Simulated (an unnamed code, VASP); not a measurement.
Pt in VASP and in the unnamed code

Contents of INCAR:

```
  PREC = Accurate
  ENCUT = 520
  EDIFF = 1E-6
  ISMEAR = 0
  SIGMA = 0.15
  LREAL = False
  LASPH = True
  NELM = 80
  ALGO = Fast
  ISIF = 2
  LWAVE = False
  LCHARG = False
  GGA = PS
  NBANDS = 28
```

Contents of KPOINTS:

```
Automatic mesh
0
Gamma
  10 10 10
```

File POSCAR:

```
Pt
1.0
    0.0426557984     -3.1722059931      3.2092794852
    3.0897173898     -3.2597965734     -0.0449347819
    3.0127810330     -0.0320015749      3.2199337087
Pt
4
Direct
    0.0763529440     -0.0340735155     -0.0276741642
    0.4494070827      0.2116322983      0.1904164615
    0.4438986332      0.4681291468      0.5083614091
    0.5303413401      0.8543120704      0.8288962936
```

Input for the unnamed code:

```yaml
crystal:
  lattice:
    - [0.0426557984, -3.1722059931, 3.2092794852]
    - [3.0897173898, -3.2597965734, -0.0449347819]
    - [3.012781033, -0.0320015749, 3.2199337087]
  atoms:
    - { symbol: Pt, position: [0.076352944, -0.0340735155, -0.0276741642] }
    - { symbol: Pt, position: [0.4494070827, 0.2116322983, 0.1904164615] }
    - { symbol: Pt, position: [0.4438986332, 0.4681291468, 0.5083614091] }
    - { symbol: Pt, position: [0.5303413401, 0.8543120704, 0.8288962936] }
basis:
  ecutwfc: 420
kpoints:
  mp_grid: { grid: [10, 10, 10] }
hamiltonian:
  xc: pbesol
scf:
  occupations: { method: gaussian, width: 0.15 }
output:
  forces: true
  stress: true
  eigenvalues: true
```

Change from the starting cell: all atoms moved at random, sigma 0.4 Å a component, cell strained at random, sigma 0.03.

Alike in both runs: task single point; functional PBEsol; k mesh 10 × 10 × 10; occupations gaussian, width 0.15 eV; no spin polarisation.

|  | VASP | unnamed code |
| --- | --- | --- |
| version | VASP 6.6.1 | unnamed code |
| potentials or method | VASP PAW PBE potentials, release 64 (Pt) | scalar-relativistic, plane waves, PAW |
| plane-wave cutoff (eV) | 520 | 420 |
| valence electrons in the cell | 40 | 72 |

|  | VASP | unnamed code | unnamed code less VASP |
| --- | --- | --- | --- |
| gap on the k mesh at the Fermi level (eV) | none | none | - |
| pressure (GPa) | 123.4 | 172.0 | +48.53 |
| traceless stress, the component that is largest in VASP (GPa) | -84.03 | -141.96 | -57.929 |
| rms of the force components (eV/Å) | 20.872 | 34.022 | +13.1499 |

VASP's potentials were made for PBE, not for PBEsol. Atom by atom the forces differ by 13.326 eV/Å (rms over components). A gap of «none» marks a metal or a gap that the smearing closes. The pressures are high and differ by over a tenth, so treat them with care. VASP's potentials hold 40 valence electrons a cell and the unnamed code's 72, so a difference there can come from the potentials and not from the codes.

Neither program's run includes spin-orbit coupling. Noted on VASP's run: the cell as given lies far from equilibrium.

How long it took:

|  | VASP | unnamed code |
| --- | --- | --- |
| wall time | not given | 61 s |
| run on | 1 core | 1 thread |
| processor | Intel Xeon 8259CL | Intel Xeon 6975P-C (Granite Rapids) |
| launch command | `mpirun -np 1 vasp_std > vasp.out` | `dft run input.yaml --threads 1 --pin off --max-ram 2560MiB --backend cpu --events-out ev --progress --plain --runs-dir out` |

Each time is that of a single run on a host shared with other jobs, which can slow it. A run may also have computed things that aren't shown. The unnamed code was a development build. These times show the scale of the cost.
